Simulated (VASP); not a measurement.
Input of a VASP 6.6.1 run:

Contents of INCAR:

```
SYSTEM = MgZrC
  PREC = Accurate
  ENCUT = 600
  EDIFF = 1E-6
  ISMEAR = 0
  SIGMA = 0.1
  LREAL = .FALSE.
  LASPH = .TRUE.
  NELM = 60
  ALGO = Normal
  ISIF = 3
  LWAVE = .FALSE.
  LCHARG = .FALSE.
  GGA = PE
  IBRION = 2
  NSW = 90
  EDIFFG = -0.04
```

KPOINTS

```
regular mesh
0
G
  6 4 4
  0 0 0
```

File POSCAR:

```
MgZrC
1.0
    3.4063110111      0.0000000000      0.0000000000
    0.0000000000      5.3908194016      0.0000000000
    0.0000000000      0.0000000000      5.3302629167
Mg Zr C
2 2 2
Direct
    0.5000000000      0.5864149499      0.4302902726
    0.0000000000      0.4135850501      0.9302902726
    0.5000000000      0.9189768549      0.8887865434
    0.0000000000      0.0810231451      0.3887865434
    0.5000000000      0.2415156114      0.1809633766
    0.0000000000      0.7584843886      0.6809633766
```

Potentials or basis: VASP PAW PBE potentials, release 64 (Mg, Zr_sv, C).

Launch:

```sh
$ cat potpaw_PBE.64/Mg/POTCAR potpaw_PBE.64/Zr_sv/POTCAR potpaw_PBE.64/C/POTCAR > POTCAR
$ mpirun -np 1 vasp_std > vasp.out
```

Predict the band gap on the k mesh.

zero (bands 18 and 19 overlap by 0.24 eV).

Final structure:
```
CELL_PARAMETERS angstrom
3.40631 0.00000 0.00000
0.00000 5.39082 0.00000
0.00000 0.00000 5.33026
ATOMIC_POSITIONS crystal
Mg 0.50000 0.58641 0.43029
Mg 0.00000 0.41358 0.93029
Zr 0.50000 0.91898 0.88879
Zr 0.00000 0.08102 0.38879
C 0.50000 0.24152 0.18096
C 0.00000 0.75848 0.68096
```

Caveat: the relaxation stopped at its first step, so nothing moved.

The PBE cell relaxation behind this (6 atoms in its input) took 60 s (wall time) on one MPI rank of Intel Xeon 6975P-C (Granite Rapids). The host was shared with other jobs, which can slow a run.
